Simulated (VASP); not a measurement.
Input of a VASP 6.6.1 run:

Contents of INCAR:

```
ALGO     = Normal         # electronic algorithm
EDIFF    = 1E-6           # SCF threshold, eV
ENCUT    = 520            # plane-wave cutoff, eV
ISIF     = 2              # what is computed and relaxed
ISMEAR   = 0              # smearing method
LASPH    = True           # aspherical terms in the spheres
LCHARG   = False          # write CHGCAR
LREAL    = False          # projectors in reciprocal space
LWAVE    = False          # write WAVECAR
NBANDS   = 22             # bands
NELM     = 60             # most SCF steps
PREC     = Accurate       # precision mode
SIGMA    = 0.1            # smearing width, eV
```

KPOINTS

```
k-points
0
Gamma
  12 12 4
```

Contents of POSCAR:

```
Rh
1.0
    2.6644120651      0.0000000000      0.0000000000
   -1.3322060325      2.3074485345      0.0000000000
    0.0000000000      0.0000000000      4.3092914830
Rh
2
Direct
    0.6666666667      0.3333333333      0.7500000000
    0.3333333333      0.6666666667      0.2500000000
```

Potentials or basis: VASP PAW LDA potentials, release 64 (Rh_pv).

The run is started by

```console
$ cat potpaw_LDA.64/Rh_pv/POTCAR > POTCAR
$ mpirun -np 1 vasp_std > vasp.out
```

Problem. What does it give for the band gap on the k mesh?

Solution. Zero (bands 15 and 16 overlap by 2.59 eV).

Problem. What does it give for the pressure?

Solution. 0.9 GPa.

Caveat: the k points lie up to 0.36 Å⁻¹ apart, too coarse for converged energies and pressures of a metal.

Timing: the LDA single point behind this (2 atoms in its input) took 8.7 s of wall time on one MPI rank of Intel Xeon 6975P-C (Granite Rapids). The host was shared, so the time is rough.
